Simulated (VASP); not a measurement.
Runs of VASP 6.6.1 on K3Pd. Symmetry: Pm-3m, No. 221, cubic system. The conventional cell has a = 5.445 Å, b = 5.445 Å, c = 5.445 Å, α = 90.00°, β = 90.00°, γ = 90.00°. Within 5.1 Å of K (site symmetry 4/mmm) lie 8 K at 3.85 Å and 4 Pd at 3.85 Å. Pd (site symmetry m-3m) has 12 K at 3.85 Å within 5.1 Å. 

| level | k mesh | smearing | gap on the mesh (eV) | pressure (GPa) |
| --- | --- | --- | --- | --- |
| PBE | 4 × 4 × 4 | methfessel-paxton 0.0680285 eV | none | -0.1 |
| PBE | 1 × 1 × 1 | fermi-dirac 0.006 eV | none | -3.7 |
| PBE+D3(BJ) | 1 × 1 × 1 | methfessel-paxton 0.1 eV | none | (a) |
| PBE | 1 × 1 × 1 | gaussian 0.1 eV | none | -3.7 |

Alike in all rows: task single point; potentials or basis VASP PAW PBE potentials, release 64 (K_sv, Pd); no spin polarisation; cell as given; cutoff (eV) 500.

**Question.** Fill in the values left out.

**Answer.** (a) -4.5.

Caveats: some runs use coarse meshes; three body term missing (at least some runs).

A k mesh can miss the band edges, and the runs leave out spin-orbit coupling on Pd.

A gap of «none» marks levels without a gap at the run's occupations.

Wall times with 4 atoms in the input: PBE single point (3 runs), 6.6 to 44 s each; PBE+D3(BJ) single point, 14 s. They ran on one MPI rank of Intel Xeon (Emerald Rapids) or Intel Xeon 8481C. Launch command of the longest: `mpirun -np 1 vasp_std > vasp.out`. This isn't a like-for-like benchmark. The hosts were shared, so the times are rough.
